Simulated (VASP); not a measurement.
# GaN in VASP: relaxation of the atoms with PBE

Aim: the relaxation of the atoms of GaN with PBE.

All numbers are computed with VASP 6.6.1; they aren't measurements. Logs are shortened: lines on timing, memory, paths and dates and some standing lists are left out, and cuts for length are marked.

## Step 1: The cell of the first run

The cell holds a slab with vacuum, 6 atoms: a = 3.216 Å, b = 4.548 Å, c = 19.216 Å, α = 90.00°, β = 90.00°, γ = 90.00°.

## Step 2: Relaxation of the atoms, PBE

INCAR

```
  PREC = Accurate
  ENCUT = 520
  EDIFF = 1E-7
  ISMEAR = -1
  SIGMA = 0.02
  LREAL = False
  LASPH = True
  NELM = 60
  ALGO = Normal
  ISIF = 2
  LWAVE = False
  LCHARG = False
  LDIPOL = True
  IDIPOL = 3
  DIPOL = 0.5 0.5 0.500
  GGA = PE
  IBRION = 2
  NSW = 60
  EDIFFG = -0.01
  KPAR = 2
```

KPOINTS

```
regular mesh
0
Gamma
  8 6 1
```

POSCAR

```
GaN
1.0
    3.2162655419      0.0000000000      0.0000000000
    0.0000000000      4.5484863495      0.0000000000
    0.0000000000      0.0000000000     19.2163000000
Ga N
3 3
Direct
    0.2500000000      0.1250000000      0.4163141307
    0.7500000000      0.6250000000      0.5000000000
    0.2500000000      0.1250000000      0.5836858693
    0.7500000000      0.8750000000      0.4163141307
    0.2500000000      0.3750000000      0.5000000000
    0.7500000000      0.8750000000      0.5836858693
```

Potentials or basis: VASP PAW PBE potentials, release 64 (Ga_d, N).

Started as:

```sh
cat potpaw_PBE.64/Ga_d/POTCAR potpaw_PBE.64/N/POTCAR > POTCAR
mpirun -np 2 vasp_std > vasp.out
```

OUTCAR:

```text
PREC = Accurate
   ENCUT = 520
   EDIFF = 1E-7
   ISMEAR = -1
   LREAL = False
   LASPH = True
   NELM = 60
   ISIF = 2
   GGA = PE
   IBRION = 2
   NSW = 60
   EDIFFG = -0.01

 ion  position               nearest neighbor table
   1  0.250  0.125  0.416-   5 1.97   4 1.97   4 1.97
   2  0.750  0.625  0.500-   4 1.97   6 1.97   5 1.97   5 1.97
   3  0.250  0.125  0.584-   5 1.97   6 1.97   6 1.97
   4  0.750  0.875  0.416-   2 1.97   1 1.97   1 1.97
   5  0.250  0.375  0.500-   1 1.97   3 1.97   2 1.97   2 1.97
   6  0.750  0.875  0.584-   2 1.97   3 1.97   3 1.97

  LATTYP: Found a simple orthorhombic cell.
 ALAT       =     3.2162655419
 B/A-ratio  =     1.4142135624
 C/A-ratio  =     5.9747243347

  Lattice vectors:

 A1 = (   3.2162655419,   0.0000000000,   0.0000000000)
 A2 = (   0.0000000000,   4.5484863495,   0.0000000000)
 A3 = (   0.0000000000,   0.0000000000,  19.2163000000)

Analysis of symmetry for initial positions (statically):
=====================================================================
 Subroutine PRICEL returns:
 Original cell was already a primitive cell.

 Routine SETGRP: Setting up the symmetry group for a
 simple orthorhombic supercell.

 Subroutine GETGRP returns: Found  4 space group operations
 (whereof  2 operations were pure point group operations)
 out of a pool of  8 trial point group operations.

The static configuration has the point symmetry C_1h.
 The point group associated with its full space group is C_2v.

Analysis of symmetry for dynamics (positions and initial velocities):
=====================================================================
 Subroutine PRICEL returns:
 Original cell was already a primitive cell.

 Routine SETGRP: Setting up the symmetry group for a
 simple orthorhombic supercell.

 Subroutine GETGRP returns: Found  4 space group operations
 (whereof  2 operations were pure point group operations)
 out of a pool of  8 trial point group operations.

The dynamic configuration has the point symmetry C_1h.
 The point group associated with its full space group is C_2v.

 Subroutine INISYM returns: Found  4 space group operations
 (whereof  2 operations are pure point group operations),
 and found     1 'primitive' translations

----------------------------------------------------------------------------------------

                                     Primitive cell

  volume of cell :     281.1179

  direct lattice vectors                    reciprocal lattice vectors
     3.216265542  0.000000000  0.000000000     0.310919601  0.000000000  0.000000000
     0.000000000  4.548486350  0.000000000     0.000000000  0.219853358  0.000000000
     0.000000000  0.000000000 19.216300000     0.000000000  0.000000000  0.052039154

  length of vectors
     3.216265542  4.548486350 19.216300000     0.310919601  0.219853358  0.052039154

  position of ions in fractional coordinates (direct lattice)
     0.250000000  0.125000000  0.416314131
     0.750000000  0.625000000  0.500000000
     0.250000000  0.125000000  0.583685869
     0.750000000  0.875000000  0.416314131
     0.250000000  0.375000000  0.500000000
     0.750000000  0.875000000  0.583685869

  ion indices of the primitive-cell ions
   primitive index   ion index
                 1           1
                 2           2
                 3           3
                 4           4
                 5           5
                 6           6

----------------------------------------------------------------------------------------

 KPOINTS: regular mesh

[... 26 lines left out ...]
  0.250000  0.000000  0.000000      2.000000
  0.375000  0.000000  0.000000      2.000000
  0.500000  0.000000  0.000000      1.000000
  0.000000  0.166667  0.000000      2.000000
[... 12 lines left out ...]
  0.375000  0.500000  0.000000      2.000000
  0.500000  0.500000  0.000000      1.000000
   k-points           NKPTS =     20   k-points in BZ     NKDIM =     20   number of bands    NBANDS=     32
   number of dos      NEDOS =    301   number of ions     NIONS =      6
   total plane-waves  NPLWV = 124416
   dimension x,y,z NGX =    24 NGY =   36 NGZ =  144
   dimension x,y,z NGXF=    48 NGYF=   72 NGZF=  288
   ions per type =               3   3
   NGX,Y,Z   is equivalent  to a cutoff of  12.41, 13.16, 12.46 a.u.
   NGXF,Y,Z  is equivalent  to a cutoff of  24.81, 26.32, 24.92 a.u.
 SYSTEM =  unknown system
   PREC   = accura    normal or accurate (medium, high low for compatibility)
   ISTART =      0    job   : 0-new  1-cont  2-samecut
   ICHARG =      2    charge: 1-file 2-atom 10-const
   ISPIN  =      1    spin polarized calculation?
   LNONCOLLINEAR =      F non collinear calculations
   LSORBIT =      F    spin-orbit coupling
   LASPH  =      T    aspherical Exc in radial PAW
   ENCUT  =  520.0 eV  38.22 Ry    6.18 a.u.   5.98  8.46 35.73*2*pi/ulx,y,z
   NELM   =     60;   NELMIN=  2; NELMDL= -5     # of ELM steps
   EDIFF  = 0.1E-06   stopping-criterion for ELM
   LREAL  =      F    real-space projection
   EDIFFG = -.1E-01   stopping-criterion for IOM
   NSW    =     60    number of steps for IOM
   IBRION =      2    ionic relax: 0-MD 1-quasi-New 2-CG
   NFREE  =      1    steps in history (QN), initial steepest desc. (CG)
   ISIF   =      2    stress and relaxation
   ISYM   =      2    0-nonsym 1-usesym 2-fastsym
   POTIM  = 0.5000    time-step for ionic-motion
   TEBEG  =    0.0;   TEEND  =   0.0 temperature during run
   PSTRESS=    0.0 pullay stress
   NELECT =      54.0000    total number of electrons
   NUPDOWN=      -1.0000    fix difference up-down
   EMIN   =  10.00;   EMAX   =-10.00  energy-range for DOS
   EFERMI =   0.00;   METHOD = LEGACY
   ISMEAR =    -1;   SIGMA  =   0.02  broadening in eV -4-tet -1-fermi 0-gaus
   EFERMI_NEDOS =   21; number of points for ismear=-14 and -15
   IALGO  =     38    algorithm
   IMIX   =      4    mixing-type and parameters
     AMIX     =   0.40;   BMIX     =  1.00
     AMIX_MAG =   1.60;   BMIX_MAG =  1.00
  volume/ion in A,a.u.               =      46.85       316.18
  Fermi-wavevector in a.u.,A,eV,Ry     =   0.944590  1.785016 12.139796  0.892250
  Thomas-Fermi vector in A             =   2.072409
   LORBIT       =      0    0 simple, 1 ext, 2 COOP (PROOUT), +10 PAW based schemes
   GGA     = PE    functional components
   LHFCALC =     F    Hartree Fock is set to
   AEXX    =    0.0000 exact exchange contribution
   IVDW    =     0    specifies the selected vdW correction
   LEPSILON=     F    determine dielectric tensor
   LRPA    =     F    only Hartree local field effects (RPA)
 conjugate gradient relaxation of ions
 non-spin polarized calculation
  energy-cutoff  :      520.00
  volume of cell :      281.12
 maximum number of plane-waves:      7632
 NGX is ok and might be reduce to    24
   NGX = 11   NGY = 17   NGZ = 71

--------------------------------------- Ionic step        1  -------------------------------------------

 number of electron      54.0000037 magnetization

 Free energy of the ion-electron system (eV)
  ---------------------------------------------------
  ext. energy  EPLUGINS =         0.00000000
  ---------------------------------------------------
  free energy    TOTEN  =       -32.37485096 eV

  energy without entropy =      -32.37300090  energy(sigma->0) =      -32.37392593

------------------------ aborting loop because EDIFF is reached ----------------------------------------

  FORCE on cell =-STRESS in cart. coord.  units (eV):
  Direction    XX          YY          ZZ          XY          YZ          ZX
  --------------------------------------------------------------------------------------
  -------------------------------------------------------------------------------------
  Total       -3.5638904     -5.9261152     -0.4360232      0.0000000      0.0000000      0.0000000
  in kB      -20.3117038    -33.7747473     -2.4850300      0.0000000      0.0000000      0.0000000
  external PRESSURE =     -18.8571604 kB  Pullay stress =       0.0000000 kB
[... 61 lines left out ...]
  FREE ENERGIE OF THE ION-ELECTRON SYSTEM (eV)
  ---------------------------------------------------
  free  energy   TOTEN  =       -33.1011837937 eV

  energy  without entropy=      -33.1011837937  energy(sigma->0) =      -33.10118379

 dipolmoment           0.000000      0.000000     -0.000000 electrons x Angstroem

--------------------------------------- Ionic step        3  -------------------------------------------

 number of electron      53.9999998 magnetization

------------------------ aborting loop because EDIFF is reached ----------------------------------------
[... 29 lines left out ...]
  FREE ENERGIE OF THE ION-ELECTRON SYSTEM (eV)
  ---------------------------------------------------
  free  energy   TOTEN  =       -33.1289593191 eV

  energy  without entropy=      -33.1289593191  energy(sigma->0) =      -33.12895932

[... ionic steps 4 to 7 ...]

--------------------------------------- Ionic step        8  -------------------------------------------

 number of electron      54.0000010 magnetization

------------------------ aborting loop because EDIFF is reached ----------------------------------------
[... 75 lines left out ...]
--------------------------------------- Ionic step       10  -------------------------------------------

 number of electron      54.0000013 magnetization

 dipolmoment           0.000000      0.000000      0.000000 electrons x Angstroem

 Free energy of the ion-electron system (eV)
  ---------------------------------------------------
  ext. energy  EPLUGINS =         0.00000000
  ---------------------------------------------------
  free energy    TOTEN  =       -33.22550098 eV

  energy without entropy =      -33.22550098  energy(sigma->0) =      -33.22550098

 E-fermi :  -2.4052     XC(G=0):  -3.6737

 val. band max:       -2.8685233797   @ k =   0.5000   0.5000   0.0000
 cond. band min:      -1.6611859115   @ k =   0.0000   0.0000   0.0000
 fundamental gap:      1.2073374683
 Fermi energy:        -2.4052485465

 k-point     1 :       0.0000    0.0000    0.0000
  band No.  band energies     occupation
      1     -18.4777      2.00000
      2     -17.9478      2.00000
      3     -17.9033      2.00000
      4     -16.7953      2.00000
      5     -16.7731      2.00000
      6     -16.7670      2.00000
[... 689 lines left out ...]
     31       2.9425      0.00000
     32       4.4726      0.00000

------------------------ aborting loop because EDIFF is reached ----------------------------------------

 vacuum level on the upper side and lower side of the slab       (xc-potential included)        -0.006        -0.006

  FORCE on cell =-STRESS in cart. coord.  units (eV):
  Direction    XX          YY          ZZ          XY          YZ          ZX
  --------------------------------------------------------------------------------------
  -------------------------------------------------------------------------------------
  Total        0.7379045     -0.9836468     -0.0275508      0.0000000      0.0000000      0.0000000
  in kB        4.2055441     -5.6061048     -0.1570202      0.0000000      0.0000000      0.0000000
  external PRESSURE =      -0.5191936 kB  Pullay stress =       0.0000000 kB
[... 21 lines left out ...]
  FREE ENERGIE OF THE ION-ELECTRON SYSTEM (eV)
  ---------------------------------------------------
  free  energy   TOTEN  =       -33.2255009758 eV

  energy  without entropy=      -33.2255009758  energy(sigma->0) =      -33.22550098

 reached required accuracy - stopping structural energy minimisation

 vacuum level on the upper side and lower side of the slab         2.687         2.687
```

Wall time 9.4 min (2 MPI ranks of Intel Xeon Platinum 8488C (Sapphire Rapids), shared host); peak memory 0.43 GiB.

What came out:

| Quantity | Value |
| --- | --- |
| Free energy | -33.2255 eV |
| Energy gained by relaxing | 141.8 meV/atom |
| Ionic steps | 10 |
| Largest force after relaxing | 0.004 eV/Å |
| Band gap on the k mesh | 1.21 eV (least direct gap 1.70 eV) |

Forces on the atoms (eV/Å):
```
Ga   0.000 -0.002 -0.004
Ga   0.000 -0.002  0.000
Ga   0.000 -0.002  0.004
N    0.000  0.001  0.000
N    0.000  0.004  0.000
N    0.000  0.001  0.000
```

Step by step:
```tsv
step	energy change (eV)	largest force (eV/Å)	pressure (GPa)
1	0.0000	2.7736	-1.89
2	-0.7263	0.9835	-0.87
3	-0.7541	0.8782	-0.57
4	-0.8256	0.4142	-0.46
5	-0.8426	0.2491	-0.37
6	-0.8485	0.1005	-0.22
7	-0.8486	0.1286	-0.20
8	-0.8501	0.0609	-0.13
9	-0.8504	0.0541	-0.09
10	-0.8507	0.0044	-0.05
```

Final structure:
```
CELL_PARAMETERS angstrom
3.21627 0.00000 0.00000
0.00000 4.54849 0.00000
0.00000 0.00000 19.21630
ATOMIC_POSITIONS crystal
Ga 0.25000 0.09183 0.42472
Ga 0.75000 0.63913 0.50000
Ga 0.25000 0.09183 0.57528
N 0.75000 0.89077 0.41376
N 0.25000 0.39567 0.50000
N 0.75000 0.89077 0.58624
```
